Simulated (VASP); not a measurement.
The system is Ge.

```
Ge
1.0
    -2.57449    2.57449    1.39741
     2.57449   -2.57449    1.39741
     2.57449    2.57449   -1.39741
Ge
2
Direct
  0.25000 0.75000 0.50000
  0.50000 0.50000 0.00000
```

* Program: VASP 6.6.1
* Task: relaxation of cell and atoms
* Functional: BLYP
* Dispersion: D3(BJ)
* Potentials or basis: VASP PAW PBE potentials, release 64 (Ge_d)
* Cutoff: 600 eV
* k mesh: 12 × 12 × 12
* Occupations: methfessel-paxton, width 0.1 eV
* Spin: no spin polarisation

At the start: pressure 2.4 GPa; volume 18.52 Å³/atom.

**Question.** Where does the relaxation end?

**Answer.** Over 9 steps the energy falls by 6.0 meV/atom and the volume is 19.20 Å³/atom (+3.6 %); space group I4_1/amd (No. 141, to 0.1 Å) before and after.

The path:
```csv
step,energy change (eV),largest force (eV/Å),pressure (GPa),volume (Å³)
1,0.0000,0.0000,2.39,37.05
2,-0.0111,0.0000,0.18,38.55
3,-0.0107,0.0000,-0.55,38.75
4,-0.0109,0.0000,-0.24,38.62
5,-0.0110,0.0000,-0.28,38.59
6,-0.0117,0.0000,-0.29,38.60
7,-0.0119,0.0000,-0.24,38.60
8,-0.0119,0.0000,-0.25,38.60
9,-0.0120,0.0000,0.05,38.40
```

Final structure:
```
Ge
1.0
    -2.58987    2.58987    1.43120
     2.58987   -2.58987    1.43120
     2.58987    2.58987   -1.43120
Ge
2
Direct
  0.25000 0.75000 0.50000
  0.50000 0.50000 0.00000
```

Caveat: the PAW data sets were made with another functional, which shifts forces and pressure a little.

Cost: the BLYP+D3(BJ) cell relaxation behind this (2 atoms in its input) took 7.6 min of wall time on one MPI rank of Intel Xeon Platinum 8259CL (Skylake/Cascade Lake). Command: `mpirun -np 1 vasp_std > vasp.out`. The host was shared, so the time is rough.
